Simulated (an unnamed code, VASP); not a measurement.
**One calculation of KZr2, two programs**

```xyz
6
Lattice="0.0000 4.1161 4.1161 4.1161 0.0000 4.1161 4.1161 4.1161 0.0000" Properties=species:S:1:pos:R:3 pbc="T T T"
K     0.0000    0.0000    0.0000
K     2.0581    2.0581    2.0581
Zr    5.1452    5.1452    5.1452
Zr    5.1452    3.0871    3.0871
Zr    3.0871    3.0871    5.1452
Zr    3.0871    5.1452    3.0871
```

Alike in both runs: task relaxation of cell and atoms; functional PBE; k mesh 4 × 4 × 4; occupations gaussian, width 0.1 eV; no spin polarisation.

```csv
,VASP,unnamed code
version,VASP 6.6.1,unnamed code
potentials or method,"VASP PAW PBE potentials, release 64 (K_sv, Zr_sv)","scalar-relativistic, plane waves, PAW"
plane-wave cutoff (eV),600,420
valence electrons in the cell,66,66
```

VASP gave:

```
gap on the k mesh at the Fermi level, each at its own relaxed structure (eV)  : none
relaxed volume (Å³/atom)                                                      : 30.51
relaxed length of the cell vector where the two differ most in proportion (Å) : 6.373
```

Task: What did the unnamed code give for the same quantities?

Result: gap on the k mesh at the Fermi level, each at its own relaxed structure (eV): none; relaxed volume (Å³/atom): 30.44; relaxed length of the cell vector where the two differ most in proportion (Å): 6.368.

A gap of «none» marks a metal or a gap that the smearing closes.

Noted on VASP's run: the volume moved by over 15 %.

Cost of the runs:

|  | VASP | unnamed code |
| --- | --- | --- |
| wall time | not given | 8.5 s |
| run on | 1 core | 1 thread |
| processor | Intel Xeon 8481C | Intel Xeon 6975P-C (Granite Rapids) |
| launch command | `mpirun -np 1 vasp_std > vasp.out` | `dft run input.yaml --threads 1 --pin off --max-ram 2560MiB --backend cpu --events-out ev --progress --plain --runs-dir out` |

Each time is that of a single run on a shared host, so it is rough. The unnamed code's time covers its whole relaxation, of 5 steps. The unnamed code was a development build. These times show the scale of the cost.
